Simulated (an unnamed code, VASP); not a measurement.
## Two plane-wave programs on WS3

```
CELL_PARAMETERS angstrom
1.55863 -2.23371 0.00000
1.55863 2.23371 0.00000
0.00000 0.00000 10.07560
ATOMIC_POSITIONS crystal
W 0.00000 0.00000 0.00000
S 0.50000 0.50000 0.80134
S 0.00000 0.00000 0.50000
S 0.50000 0.50000 0.19866
```

Change from the starting cell: species swapped into the Fe3Ni type (Cmmm, No. 65).

Alike in both runs: functional PBE; k mesh 5 × 5 × 2; occupations gaussian, width 0.15 eV; no spin polarisation.

The unnamed code relaxed the structure, and its values are those at the end. VASP's run is a single point on that final structure, the one shown.

|  | VASP | unnamed code |
| --- | --- | --- |
| version | VASP 6.6.1 | unnamed code |
| potentials or method | VASP PAW PBE potentials, release 64 (W_sv, S), cutoff 500 eV | scalar-relativistic, plane waves, PAW |
| valence electrons in the cell | 32 | 32 |

```csv
,VASP,unnamed code,unnamed code less VASP
gap on the k mesh at the Fermi level (eV),none,none,-
pressure (GPa),-0.1,-0.1,-0.01
rms of the force components (eV/Å),0.026,0.026,+0.0008
```

A gap of «none» marks a metal or a gap that the smearing closes.

The k mesh is coarse, so the values compare programs but aren't converged. Neither program's run includes spin-orbit coupling.

How long it took:

- unnamed code: 22 s of wall time on 1 thread of an Arm Neoverse V1, started by `dft run input.yaml --threads 1 --pin off --max-ram 2560MiB --backend cpu --events-out ev --progress --plain --runs-dir out`.

Each run was timed once on a shared host, so it is rough. The unnamed code's time covers its whole relaxation, of 10 steps. The unnamed code was a development build. These times show the scale of the cost.
